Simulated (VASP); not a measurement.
# InGa3O3 (P3m1) in VASP: single point with PBE

Aim: the single point of InGa3O3 with PBE.

Program: VASP 6.6.1. These are calculated values, not measurements. Logs are shortened: lines on timing, memory, paths and dates and some standing lists are left out, and cuts for length are marked.

### Step 1. The cell of the first run

The structure is trigonal, space group P3m1 (No. 156). Conventional cell: a = 3.064 Å, b = 3.064 Å, c = 14.336 Å, α = 90.00°, β = 90.00°, γ = 120.00°. In (site symmetry 3m) has 6 In at 3.06 Å and 3 Ga at 3.58 Å and 3 O at 3.62 Å within 4.0 Å. Ga (site symmetry 3m) has 4 O at 1.84 to 1.89 Å within 2.4 Å. Ga (site symmetry 3m) has 6 Ga at 3.06 Å and 1 O at 3.52 Å and 3 In at 3.58 Å within 4.0 Å. Within 2.6 Å of Ga (site symmetry 3m) lie 6 O at 1.94 to 2.16 Å. Within 2.5 Å of O (site symmetry 3m) lie 3 Ga at 1.89 Å. O (site symmetry 3m) has 4 Ga at 1.84 to 2.16 Å within 2.4 Å. Within 2.8 Å of O (site symmetry 3m) lie 3 Ga at 1.94 Å and 3 O at 2.70 Å.

### Step 2. Single point, PBE

The input, INCAR:

```
  PREC = Accurate
  ENCUT = 600
  EDIFF = 1E-6
  ISMEAR = 0
  SIGMA = 0.15
  LREAL = F
  LASPH = T
  NELM = 120
  ALGO = Normal
  ISIF = 2
  LWAVE = F
  LCHARG = F
  GGA = PE
  NBANDS = 44
  GGA_COMPAT = F
```

The input, KPOINTS:

```
regular mesh
0
Gamma
  4 4 1
```

The input, POSCAR:

```
InGa3O3
1.0
    3.0635262641      0.0000000000      0.0000000000
   -1.5317631321      2.6530915699      0.0000000000
    0.0000000000      0.0000000000     14.3357285475
In Ga O
1 3 3
Direct
    0.3333333333      0.6666666667      0.8000130086
    0.3333333333      0.6666666667      0.2905328303
    0.0000000000      0.0000000000      0.5831246724
    0.6666666667      0.3333333333      0.0764165425
    0.0000000000      0.0000000000      0.3373832811
    0.3333333333      0.6666666667      0.1624605074
    0.0000000000      0.0000000000      0.0200691576
```

Potentials or basis: VASP PAW PBE potentials, release 64 (In_d, Ga_d, O).

Launch:

```bash
$ cat potpaw_PBE.64/In_d/POTCAR potpaw_PBE.64/Ga_d/POTCAR potpaw_PBE.64/O/POTCAR > POTCAR
$ mpirun -np 1 vasp_std > vasp.out
```

OUTCAR:

```text
PREC = Accurate
   ENCUT = 600
   EDIFF = 1E-6
   ISMEAR = 0
   LREAL = F
   LASPH = T
   NELM = 120
   ISIF = 2
   GGA = PE

 ion  position               nearest neighbor table
   1  0.333  0.667  0.800-
   2  0.333  0.667  0.291-   6 1.84   5 1.89   5 1.89   5 1.89
   3  0.000  0.000  0.583-
   4  0.667  0.333  0.076-   7 1.94   7 1.94   7 1.94   6 2.16   6 2.16   6 2.16
   5  0.000  0.000  0.337-   2 1.89   2 1.89   2 1.89
   6  0.333  0.667  0.162-   2 1.84   4 2.16   4 2.16   4 2.16
   7  0.000  0.000  0.020-   4 1.94   4 1.94   4 1.94

  LATTYP: Found a hexagonal cell.
 ALAT       =     3.0635262641
 C/A-ratio  =     4.6794860927

  Lattice vectors:

 A1 = (   3.0635262641,   0.0000000000,   0.0000000000)
 A2 = (  -1.5317631321,   2.6530915699,   0.0000000000)
 A3 = (   0.0000000000,   0.0000000000,  14.3357285475)

Analysis of symmetry for initial positions (statically):
=====================================================================
 Subroutine PRICEL returns:
 Original cell was already a primitive cell.

 Routine SETGRP: Setting up the symmetry group for a
 hexagonal supercell.

 Subroutine GETGRP returns: Found  6 space group operations
 (whereof  6 operations were pure point group operations)
 out of a pool of 24 trial point group operations.

The static configuration has the point symmetry C_3v.

Analysis of symmetry for dynamics (positions and initial velocities):
=====================================================================
 Subroutine PRICEL returns:
 Original cell was already a primitive cell.

 Routine SETGRP: Setting up the symmetry group for a
 hexagonal supercell.

 Subroutine GETGRP returns: Found  6 space group operations
 (whereof  6 operations were pure point group operations)
 out of a pool of 24 trial point group operations.

The dynamic configuration has the point symmetry C_3v.

 Subroutine INISYM returns: Found  6 space group operations
 (whereof  6 operations are pure point group operations),
 and found     1 'primitive' translations

----------------------------------------------------------------------------------------

                                     Primitive cell

  volume of cell :     116.5182

  direct lattice vectors                    reciprocal lattice vectors
     3.063526264  0.000000000  0.000000000     0.326421226  0.188459383  0.000000000
[... 76 lines left out ...]
   LREAL  =      F    real-space projection
   EDIFFG = 0.1E-04   stopping-criterion for IOM
   NSW    =      0    number of steps for IOM
   IBRION =     -1    ionic relax: 0-MD 1-quasi-New 2-CG
   NFREE  =      0    steps in history (QN), initial steepest desc. (CG)
   ISIF   =      2    stress and relaxation
   ISYM   =      2    0-nonsym 1-usesym 2-fastsym
   POTIM  = 0.5000    time-step for ionic-motion
   TEBEG  =    0.0;   TEEND  =   0.0 temperature during run
   PSTRESS=    0.0 pullay stress
   NELECT =      70.0000    total number of electrons
   NUPDOWN=      -1.0000    fix difference up-down
   EMIN   =  10.00;   EMAX   =-10.00  energy-range for DOS
   EFERMI =   0.00;   METHOD = LEGACY
   ISMEAR =     0;   SIGMA  =   0.15  broadening in eV -4-tet -1-fermi 0-gaus
   EFERMI_NEDOS =   21; number of points for ismear=-14 and -15
   IALGO  =     38    algorithm
   IMIX   =      4    mixing-type and parameters
     AMIX     =   0.40;   BMIX     =  1.00
     AMIX_MAG =   1.60;   BMIX_MAG =  1.00
  volume/ion in A,a.u.               =      16.65       112.33
  Fermi-wavevector in a.u.,A,eV,Ry     =   1.381369  2.610408 25.962361  1.908180
  Thomas-Fermi vector in A             =   2.506160
   LORBIT       =      0    0 simple, 1 ext, 2 COOP (PROOUT), +10 PAW based schemes
   GGA     = PE    functional components
   LHFCALC =     F    Hartree Fock is set to
   AEXX    =    0.0000 exact exchange contribution
   IVDW    =     0    specifies the selected vdW correction
   LEPSILON=     F    determine dielectric tensor
   LRPA    =     F    only Hartree local field effects (RPA)
 non-spin polarized calculation
 Gauss-broadening in eV      SIGMA  =   0.15
  energy-cutoff  :      600.00
  volume of cell :      116.52
 maximum number of plane-waves:      3912
   NGX = 13   NGY = 13   NGZ = 57

 number of electron      69.9999984 magnetization

 Free energy of the ion-electron system (eV)
  ---------------------------------------------------
  ext. energy  EPLUGINS =         0.00000000
  ---------------------------------------------------
  free energy    TOTEN  =       -34.50550348 eV

  energy without entropy =      -34.47657930  energy(sigma->0) =      -34.49104139

 E-fermi :   5.2398     XC(G=0): -10.0634

 val. band max:        4.5309762495   @ k =   0.0000   0.0000   0.0000
 cond. band min:       5.2855033906   @ k =   0.2500   0.2500   0.0000
 fundamental gap:      0.7545271412
 Fermi energy:         5.2398178615

 k-point     1 :       0.0000    0.0000    0.0000
  band No.  band energies     occupation
      1     -16.7472      2.00000
      2     -15.5292      2.00000
      3     -14.0295      2.00000
      4     -11.2251      2.00000
      5     -11.2251      2.00000
      6     -10.8083      2.00000
[... 177 lines left out ...]
     43      10.1711      0.00000
     44      11.6255      0.00000

------------------------ aborting loop because EDIFF is reached ----------------------------------------

  FORCE on cell =-STRESS in cart. coord.  units (eV):
  Direction    XX          YY          ZZ          XY          YZ          ZX
  --------------------------------------------------------------------------------------
  -------------------------------------------------------------------------------------
  Total        0.1593163      0.1593163      0.3892559     -0.0000000     -0.0000000     -0.0000000
  in kB        2.1906708      2.1906708      5.3524451     -0.0000000     -0.0000000     -0.0000000
  external PRESSURE =       3.2445955 kB  Pullay stress =       0.0000000 kB

 VOLUME and BASIS-vectors are now :
 -----------------------------------------------------------------------------
  energy-cutoff  :      600.00
  volume of cell :      116.52
      direct lattice vectors                 reciprocal lattice vectors
     3.063526264  0.000000000  0.000000000     0.326421226  0.188459383  0.000000000
    -1.531763132  2.653091570  0.000000000     0.000000000  0.376918766  0.000000000
     0.000000000  0.000000000 14.335728548     0.000000000  0.000000000  0.069755785

 POSITION                                       TOTAL-FORCE (eV/Angst)
 -----------------------------------------------------------------------------------
     -0.00000      1.76873     11.46877         0.000000     -0.000000      0.013132
     -0.00000      1.76873      4.16500        -0.000000     -0.000000     -0.000519
      0.00000      0.00000      8.35952         0.000000     -0.000000      0.007536
      1.53176      0.88436      1.09549         0.000000     -0.000000     -0.016093
      0.00000      0.00000      4.83664        -0.000000      0.000000      0.031940
     -0.00000      1.76873      2.32899        -0.000000     -0.000000      0.033726
      0.00000      0.00000      0.28771         0.000000     -0.000000     -0.069722
 -----------------------------------------------------------------------------------
    total drift:                                0.000001     -0.000000     -0.000727

  FREE ENERGIE OF THE ION-ELECTRON SYSTEM (eV)
  ---------------------------------------------------
  free  energy   TOTEN  =       -34.5055034820 eV

  energy  without entropy=      -34.4765792970  energy(sigma->0) =      -34.49104139
```

OSZICAR:

```text
N       E                     dE             d eps       ncg     rms          rms(c)
DAV:   1     0.808854697201E+03    0.80885E+03   -0.35260E+04   368   0.286E+03
DAV:   2     0.132235545458E+03   -0.67662E+03   -0.64795E+03   360   0.700E+02
DAV:   3    -0.253801438369E+02   -0.15762E+03   -0.15216E+03   392   0.244E+02
DAV:   4    -0.391382292195E+02   -0.13758E+02   -0.13565E+02   488   0.726E+01
DAV:   5    -0.395214876859E+02   -0.38326E+00   -0.38204E+00   440   0.120E+01    0.132E+01
DAV:   6    -0.345455452028E+02    0.49759E+01   -0.21525E+01   576   0.434E+01    0.457E+00
DAV:   7    -0.345523003887E+02   -0.67552E-02   -0.19586E+00   384   0.929E+00    0.279E+00
DAV:   8    -0.345103082820E+02    0.41992E-01   -0.32287E-01   512   0.491E+00    0.807E-01
DAV:   9    -0.345031758998E+02    0.71324E-02   -0.57874E-02   512   0.321E+00    0.259E-01
DAV:  10    -0.345053105105E+02   -0.21346E-02   -0.18662E-02   408   0.849E-01    0.271E-01
DAV:  11    -0.345056013286E+02   -0.29082E-03   -0.14329E-03   476   0.335E-01    0.126E-01
DAV:  12    -0.345054957662E+02    0.10556E-03   -0.77991E-04   432   0.209E-01    0.518E-02
DAV:  13    -0.345055045339E+02   -0.87677E-05   -0.10543E-04   496   0.753E-02    0.246E-02
DAV:  14    -0.345055036263E+02    0.90761E-06   -0.12015E-05   408   0.242E-02    0.172E-02
DAV:  15    -0.345055034820E+02    0.14433E-06   -0.48804E-06   368   0.212E-02
   1 F= -.34505503E+02 E0= -.34491041E+02  d E =-.289242E-01
```

stdout:

```text
POSCAR found type information on POSCAR InGaO
 POSCAR found :  3 types and       7 ions
 scaLAPACK will be used
 LDA part: xc-table for (Slater+PW92), standard interpolation
 POSCAR, INCAR and KPOINTS ok, starting setup
 FFT: planning ... GRIDC
 FFT: planning ... GRID_SOFT
 FFT: planning ... GRID
 WAVECAR not read
 entering main loop
```

Wall time 28 s (1 thread of Intel Xeon 8481C, shared host); peak memory 0.25 GiB.

What came out:

* Free energy: -34.5055 eV
* Pressure: 0.3 GPa
* Largest force: 0.070 eV/Å
* Band gap on the k mesh: zero (bands 35 and 36 overlap by 2.02 eV)

Forces on the atoms (eV/Å):
```
In   0.000  0.000  0.013
Ga   0.000  0.000 -0.001
Ga   0.000  0.000  0.008
Ga   0.000  0.000 -0.016
O    0.000  0.000  0.032
O    0.000  0.000  0.034
O    0.000  0.000 -0.070
```

Caveat: the k points lie up to 0.59 Å⁻¹ apart, too coarse for converged energies and pressures of a metal; spin-orbit coupling is left out, which moves the levels of the heavy elements.

The gap in the log of VASP goes by the Fermi energy; the results here count the filled bands.